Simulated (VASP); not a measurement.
Wanted: the native input for a VASP 6.6.1 run.

| Quantity | Value |
| --- | --- |
| Task | single point |
| Functional | PBEsol-based screened hybrid with 25 % exact exchange |
| Potentials or basis | VASP PAW PBE potentials, release 64 (In_d, As) |
| Cutoff | 520 eV |
| k mesh | 4 × 4 × 4 |
| Occupations | fermi-dirac, width 0.05 eV |
| Spin | no spin polarisation |
| Dipole correction | no |
| Grid for exact exchange (PRECFOCK) | Normal |
| Share of exact exchange | 0.25 |
| Further INCAR settings | ALGO = Normal; EDIFF = 1e-06; NBANDS = 16 |
| Screening parameter | 0.207 1/Å |

InAs:

```
In As
1.0
     0.00000    2.80933    2.80933
     2.80933    0.00000    2.80933
     2.80933    2.80933    0.00000
In As
1 1
Direct
  0.50000 0.50000 0.50000
  0.00000 0.00000 0.00000
```

The input as run:

POSCAR

```
InAs
1.0
    0.0000000000      2.8093341506      2.8093341506
    2.8093341506      0.0000000000      2.8093341506
    2.8093341506      2.8093341506      0.0000000000
In As
1 1
Direct
    0.5000000000      0.5000000000      0.5000000000
    0.0000000000      0.0000000000      0.0000000000
```

INCAR.step1

```
PREC = Accurate
ENCUT = 520
EDIFF = 1E-5
ISMEAR = -1
SIGMA = 0.05
LREAL = False
LASPH = True
NELM = 100
ALGO = Normal
ISIF = 2
LWAVE = True
NBANDS = 16
GGA = PE
```

INCAR.step2

```
PREC = Accurate
ENCUT = 520
EDIFF = 1E-6
ISMEAR = -1
SIGMA = 0.05
LREAL = False
LASPH = True
NELM = 100
ALGO = Normal
ISIF = 2
LWAVE = False
LCHARG = True
GGA = PS
LHFCALC = True
AEXX = 0.25
HFSCREEN = 0.207
PRECFOCK = Normal
LELF = True
LVHAR = True
NBANDS = 16
ISTART = 1
```

KPOINTS

```
Automatic mesh
0
Gamma
  4 4 4
```

Potentials or basis: VASP PAW PBE potentials, release 64 (In_d, As).

Launch:

```bash
$ cat potpaw_PBE.64/In_d/POTCAR potpaw_PBE.64/As/POTCAR > POTCAR
$ cp INCAR.step1 INCAR
$ mpirun -np 1 vasp_std > vasp.out
$ cp INCAR.step2 INCAR
$ mpirun -np 1 vasp_std > vasp.out
```

Results of the run:

The pressure is -0.1 GPa and the band gap on the k mesh is zero (bands 9 and 10 overlap by 2.99 eV).

Caveat: the k points lie up to 0.48 Å⁻¹ apart, too coarse for converged energies and pressures of a metal; the PAW data sets were made with another functional, which shifts forces and pressure a little; spin-orbit coupling is left out, which moves the levels of the heavy elements.

Wall time 5.2 min on 1 thread of Intel(R) Xeon(R) Platinum 8488C (Sapphire Rapids), with other jobs on the host, peak memory 0.27 GiB.
